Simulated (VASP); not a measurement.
Input of a VASP 6.6.1 run:

Contents of INCAR:

```
ALGO = Normal ; DIPOL = 0.5 0.5 0.650
EDIFF = 1E-6 ; ENCUT = 520
GGA_COMPAT = F ; IDIPOL = 3
ISIF = 2 ; ISMEAR = 1
LASPH = T ; LCHARG = F
LDIPOL = T ; LREAL = F
LWAVE = F ; NBANDS = 44
NELM = 120 ; NELMDL = -8
PREC = Accurate ; SIGMA = 0.1
```

File KPOINTS:

```
k-points
0
Gamma
  12 12 1
```

POSCAR

```
TiN
1.0
    2.7629502316      0.0000000000      0.0000000000
    0.0000000000      2.7629502316      0.0000000000
    0.0000000000      0.0000000000     26.6252992301
Ti N
4 4
Direct
    0.0000000000      0.0000000000      0.5316957111
    0.5000000000      0.5000000000      0.6060407323
    0.0000000000      0.0000000000      0.6928918581
    0.5000000000      0.5000000000      0.7670080828
    0.5000000000      0.5000000000      0.5247174039
    0.0000000000      0.0000000000      0.6109270706
    0.5000000000      0.5000000000      0.6888998473
    0.0000000000      0.0000000000      0.7758108758
```

Potentials or basis: VASP PAW LDA potentials, release 64 (Ti_sv, N).

The run is started by

```sh
$ cat potpaw_LDA.64/Ti_sv/POTCAR potpaw_LDA.64/N/POTCAR > POTCAR
$ mpirun -np 1 vasp_std > vasp.out
```

**Question.** Estimate the band gap on the k mesh.

**Answer.** Zero (bands 34 and 35 overlap by 3.21 eV).

**Question.** What does it give for the largest force?

**Answer.** 0.336 eV/Å.

Forces in eV/Å, atoms in the order of the input:
```
Ti   0.000  0.000  0.228
Ti   0.000  0.000  0.336
Ti   0.000  0.000 -0.116
Ti   0.000  0.000  0.211
N    0.000  0.000 -0.310
N    0.000  0.000 -0.297
N    0.000  0.000  0.014
N    0.000  0.000 -0.067
```

Cost: the LDA single point behind this (8 atoms in its input) took 8.2 min of wall time on one MPI rank of Intel Xeon Platinum 8375C (Ice Lake). The host was shared with other jobs.
